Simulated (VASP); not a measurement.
## Si2Ni: single point with r2SCAN

Crystal: Si2Ni.

```
Si Ni
1.0
     0.00000    2.69314    2.69314
     2.69314    0.00000    2.69314
     2.69314    2.69314    0.00000
Si Ni
2 1
Direct
  0.25000 0.25000 0.25000
  0.75000 0.75000 0.75000
  0.00000 0.00000 0.00000
```

```
Program             : VASP 6.6.1
Task                : single point
Functional          : r2SCAN
Potentials or basis : VASP PAW PBE potentials, release 64 (Si, Ni)
Cutoff              : 660 eV
k mesh              : 14 × 14 × 14
Occupations         : gaussian, width 0.1 eV
Spin                : no spin polarisation
```

```
Pressure               : -0.2 GPa
Band gap on the k mesh : zero (bands 9 and 10 overlap by 2.12 eV)
```

Levels at points of the mesh, in eV from the Fermi level:
```csv
k point,band 7,band 8,band 9,band 10,band 11,band 12
"(0.00, 0.00, 0.00)",0.08,1.69,1.69,1.69,2.23,2.23
"(0.50, 0.00, 0.00)",-3.65,-1.72,-1.72,1.79,1.79,2.09
"(0.50, 0.50, 0.00)",-3.89,-3.78,-3.44,-0.43,1.45,7.98
```

Wall time 7.9 min on 1 thread of Oxide Virtual Turin-like Processor (shared host), peak memory 0.22 GiB.

Caveat: the PAW data sets were made with another functional, which shifts forces and pressure a little. Spin polarisation is off, so any magnetic state and its effect on volume and gap are missing.
